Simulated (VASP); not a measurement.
# Te3S (Pm-3m) in VASP: single point with r2SCAN

Aim: the single point of Te3S with r2SCAN.

Everything below comes from runs of VASP 6.6.1. Logs are shortened: lines on timing, memory, paths and dates and some standing lists are left out, and cuts for length are marked.

## 1. The cell of the first run

The structure is cubic, space group Pm-3m (No. 221). Conventional cell: a = 4.648 Å, b = 4.648 Å, c = 4.648 Å, α = 90.00°, β = 90.00°, γ = 90.00°. Within 4.3 Å of Te (site symmetry 4/mmm) lie 8 Te at 3.29 Å and 4 S at 3.29 Å. Within 4.3 Å of S (site symmetry m-3m) lie 12 Te at 3.29 Å.

## 2. Single point, r2SCAN

POSCAR reads:

```
Te3S
1.0
    4.6478695363      0.0000000000      0.0000000000
    0.0000000000      4.6478695363      0.0000000000
    0.0000000000      0.0000000000      4.6478695363
Te S
3 1
Direct
    0.0000000000      0.5000000000      0.5000000000
    0.5000000000      0.0000000000      0.5000000000
    0.5000000000      0.5000000000      0.0000000000
    0.0000000000      0.0000000000      0.0000000000
```

INCAR.step1 reads:

```
PREC     = Accurate       # precision mode
ENCUT    = 520            # plane-wave cutoff, eV
ISMEAR   = 0              # smearing method
SIGMA    = 0.1            # smearing width, eV
LREAL    = F              # projectors in reciprocal space
LASPH    = T              # aspherical terms in the spheres
NELM     = 100            # most SCF steps
NBANDS   = 20             # bands
GGA      = PE             # functional
ALGO     = Normal         # electronic algorithm
EDIFF    = 1E-4           # SCF threshold, eV
LWAVE    = T              # write WAVECAR
LCHARG   = F              # write CHGCAR
```

INCAR.step2 reads:

```
PREC     = Accurate       # precision mode
ENCUT    = 520            # plane-wave cutoff, eV
EDIFF    = 1E-7           # SCF threshold, eV
ISMEAR   = 0              # smearing method
SIGMA    = 0.1            # smearing width, eV
LREAL    = F              # projectors in reciprocal space
LASPH    = T              # aspherical terms in the spheres
NELM     = 100            # most SCF steps
ALGO     = Normal         # electronic algorithm
ISIF     = 2              # what is computed and relaxed
LWAVE    = F              # write WAVECAR
LCHARG   = F              # write CHGCAR
METAGGA  = R2SCAN         # meta-GGA
LMIXTAU  = T            
NBANDS   = 20             # bands
ISTART   = 1
```

KPOINTS reads:

```
Automatic mesh
0
Gamma
  10 10 10
```

Potentials or basis: VASP PAW PBE potentials, release 64 (Te, S).

Started as:

```console
> cat potpaw_PBE.64/Te/POTCAR potpaw_PBE.64/S/POTCAR > POTCAR
> cp INCAR.step1 INCAR
> mpirun -np 1 vasp_std > vasp.out
> cp INCAR.step2 INCAR
> mpirun -np 1 vasp_std > vasp.out
```

OUTCAR:

```text
PREC = Accurate
   ENCUT = 520
   EDIFF = 1E-7
   ISMEAR = 0
   LREAL = F
   LASPH = T
   NELM = 100
   ISIF = 2
   METAGGA = R2SCAN
   ISTART = 1

 ion  position               nearest neighbor table
   1  0.000  0.500  0.500-   2 3.29   3 3.29   3 3.29   2 3.29   2 3.29   3 3.29   3 3.29   2 3.29

   2  0.500  0.000  0.500-   1 3.29   3 3.29   3 3.29   1 3.29   3 3.29   3 3.29   1 3.29   1 3.29

   3  0.500  0.500  0.000-   1 3.29   2 3.29   1 3.29   2 3.29   2 3.29   2 3.29   1 3.29   1 3.29

   4  0.000  0.000  0.000-

  LATTYP: Found a simple cubic cell.
 ALAT       =     4.6478695363

  Lattice vectors:

 A1 = (   4.6478695363,   0.0000000000,   0.0000000000)
 A2 = (   0.0000000000,   4.6478695363,   0.0000000000)
 A3 = (   0.0000000000,   0.0000000000,   4.6478695363)

Analysis of symmetry for initial positions (statically):
=====================================================================
 Subroutine PRICEL returns:
 Original cell was already a primitive cell.

 Routine SETGRP: Setting up the symmetry group for a
 simple cubic supercell.

 Subroutine GETGRP returns: Found 48 space group operations
 (whereof 48 operations were pure point group operations)
 out of a pool of 48 trial point group operations.

The static configuration has the point symmetry O_h .

Analysis of symmetry for dynamics (positions and initial velocities):
=====================================================================
 Subroutine PRICEL returns:
 Original cell was already a primitive cell.

 Routine SETGRP: Setting up the symmetry group for a
 simple cubic supercell.

 Subroutine GETGRP returns: Found 48 space group operations
 (whereof 48 operations were pure point group operations)
 out of a pool of 48 trial point group operations.

The dynamic configuration has the point symmetry O_h .

 Subroutine INISYM returns: Found 48 space group operations
 (whereof 48 operations are pure point group operations),
 and found     1 'primitive' translations

----------------------------------------------------------------------------------------

                                     Primitive cell

  volume of cell :     100.4065

  direct lattice vectors                    reciprocal lattice vectors
     4.647869536  0.000000000  0.000000000     0.215152339  0.000000000  0.000000000
     0.000000000  4.647869536  0.000000000     0.000000000  0.215152339  0.000000000
[... 82 lines left out ...]
   ICHARG =      0    charge: 1-file 2-atom 10-const
   ISPIN  =      1    spin polarized calculation?
   LNONCOLLINEAR =      F non collinear calculations
   LSORBIT =      F    spin-orbit coupling
   LASPH  =      T    aspherical Exc in radial PAW
   ENCUT  =  520.0 eV  38.22 Ry    6.18 a.u.   8.64  8.64  8.64*2*pi/ulx,y,z
   NELM   =    100;   NELMIN=  2; NELMDL=  0     # of ELM steps
   EDIFF  = 0.1E-06   stopping-criterion for ELM
   LREAL  =      F    real-space projection
   EDIFFG = 0.1E-05   stopping-criterion for IOM
   NSW    =      0    number of steps for IOM
   IBRION =     -1    ionic relax: 0-MD 1-quasi-New 2-CG
   NFREE  =      0    steps in history (QN), initial steepest desc. (CG)
   ISIF   =      2    stress and relaxation
   ISYM   =      2    0-nonsym 1-usesym 2-fastsym
   POTIM  = 0.5000    time-step for ionic-motion
   TEBEG  =    0.0;   TEEND  =   0.0 temperature during run
   PSTRESS=    0.0 pullay stress
   NELECT =      24.0000    total number of electrons
   NUPDOWN=      -1.0000    fix difference up-down
   EMIN   =  10.00;   EMAX   =-10.00  energy-range for DOS
   EFERMI =   0.00;   METHOD = LEGACY
   ISMEAR =     0;   SIGMA  =   0.10  broadening in eV -4-tet -1-fermi 0-gaus
   EFERMI_NEDOS =   21; number of points for ismear=-14 and -15
   IALGO  =     38    algorithm
   IMIX   =      4    mixing-type and parameters
     AMIX     =   0.40;   BMIX     =  1.00
     AMIX_MAG =   1.60;   BMIX_MAG =  1.00
  volume/ion in A,a.u.               =      25.10       169.39
  Fermi-wavevector in a.u.,A,eV,Ry     =   1.015994  1.919951 14.044541  1.032245
  Thomas-Fermi vector in A             =   2.149312
   LORBIT       =      0    0 simple, 1 ext, 2 COOP (PROOUT), +10 PAW based schemes
   METAGGA = R2SCAN    functional components
   LHFCALC =     F    Hartree Fock is set to
   AEXX    =    0.0000 exact exchange contribution
   IVDW    =     0    specifies the selected vdW correction
   LEPSILON=     F    determine dielectric tensor
   LRPA    =     F    only Hartree local field effects (RPA)
 non-spin polarized calculation
 Gauss-broadening in eV      SIGMA  =   0.10
  energy-cutoff  :      520.00
  volume of cell :      100.41
 maximum number of plane-waves:      2730
 NGX is ok and might be reduce to    36

 number of electron      23.9999996 magnetization

 Free energy of the ion-electron system (eV)
  ---------------------------------------------------
  ext. energy  EPLUGINS =         0.00000000
  ---------------------------------------------------
  free energy    TOTEN  =       -81.50797493 eV

  energy without entropy =      -81.49316523  energy(sigma->0) =      -81.50057008

 E-fermi :   7.6116     XC(G=0): -10.7936

 val. band max:        7.6079199476   @ k =   0.5000   0.3000   0.0000
 cond. band min:       7.6188965165   @ k =   0.4000   0.4000   0.4000
 fundamental gap:      0.0109765689
 Fermi energy:         7.6115634993

 k-point     1 :       0.0000    0.0000    0.0000
  band No.  band energies     occupation
      1      -7.3614      2.00000
      2      -3.7843      2.00000
      3      -2.2931      2.00000
      4      -2.2931      2.00000
      5       1.9525      2.00000
      6       1.9525      2.00000
[... 541 lines left out ...]
     19      14.6826      0.00000
     20      14.6894      0.00000

 [... further k-points ...]
[... 5 lines left out ...]
  --------------------------------------------------------------------------------------
  -------------------------------------------------------------------------------------
  Total       -0.0767848     -0.0767848     -0.0767848      0.0000000      0.0000000     -0.0000000
  in kB       -1.2252478     -1.2252478     -1.2252478      0.0000000      0.0000000     -0.0000000
  external PRESSURE =      -1.2252478 kB  Pullay stress =       0.0000000 kB

 VOLUME and BASIS-vectors are now :
 -----------------------------------------------------------------------------
  energy-cutoff  :      520.00
  volume of cell :      100.41
      direct lattice vectors                 reciprocal lattice vectors
     4.647869536  0.000000000  0.000000000     0.215152339  0.000000000  0.000000000
     0.000000000  4.647869536  0.000000000     0.000000000  0.215152339  0.000000000
     0.000000000  0.000000000  4.647869536     0.000000000  0.000000000  0.215152339

 POSITION                                       TOTAL-FORCE (eV/Angst)
 -----------------------------------------------------------------------------------
      0.00000      2.32393      2.32393         0.000000      0.000000      0.000000
      2.32393      0.00000      2.32393         0.000000      0.000000      0.000000
      2.32393      2.32393      0.00000         0.000000      0.000000      0.000000
      0.00000      0.00000      0.00000         0.000000      0.000000      0.000000
 -----------------------------------------------------------------------------------
    total drift:                               -0.000000      0.000000      0.000000

  FREE ENERGIE OF THE ION-ELECTRON SYSTEM (eV)
  ---------------------------------------------------
  free  energy   TOTEN  =       -81.5079749291 eV

  energy  without entropy=      -81.4931652319  energy(sigma->0) =      -81.50057008
```

OSZICAR.step1:

```text
N       E                     dE             d eps       ncg     rms          rms(c)
DAV:   1     0.961506900934E+02    0.96151E+02   -0.93586E+03  2240   0.995E+02
DAV:   2    -0.545993244167E+01   -0.10161E+03   -0.99396E+02  3112   0.151E+02
DAV:   3    -0.117877612624E+02   -0.63278E+01   -0.62377E+01  2724   0.392E+01
DAV:   4    -0.118755771561E+02   -0.87816E-01   -0.87729E-01  2700   0.559E+00
DAV:   5    -0.118773890339E+02   -0.18119E-02   -0.18118E-02  2588   0.839E-01    0.127E+01
DAV:   6    -0.114553596357E+02    0.42203E+00   -0.54077E+00  2880   0.855E+00    0.884E+00
DAV:   7    -0.112890420942E+02    0.16632E+00   -0.14682E+00  2580   0.421E+00    0.682E+00
DAV:   8    -0.112916690455E+02   -0.26270E-02   -0.14679E-01  2496   0.202E+00    0.165E+00
DAV:   9    -0.112868686477E+02    0.48004E-02   -0.20462E-02  2544   0.559E-01    0.630E-01
DAV:  10    -0.112871959771E+02   -0.32733E-03   -0.37438E-03  2484   0.294E-01    0.799E-01
DAV:  11    -0.112870220085E+02    0.17397E-03   -0.73601E-04  2476   0.113E-01    0.858E-02
DAV:  12    -0.112870257281E+02   -0.37196E-05   -0.34850E-05  1312   0.314E-02
   1 F= -.11287026E+02 E0= -.11279216E+02  d E =-.156189E-01
```

Wall time 8 min (1 thread of AMD EPYC 7R43 (Zen 3), shared host); peak memory 0.25 GiB.

Results:

```
Free energy            : -81.5080 eV
Pressure               : -0.1 GPa
Band gap on the k mesh : zero (bands 12 and 13 overlap by 2.91 eV)
```

Caveat: the PAW data sets were made with another functional, which shifts forces and pressure a little; spin-orbit coupling is left out, which moves the levels of the heavy elements.
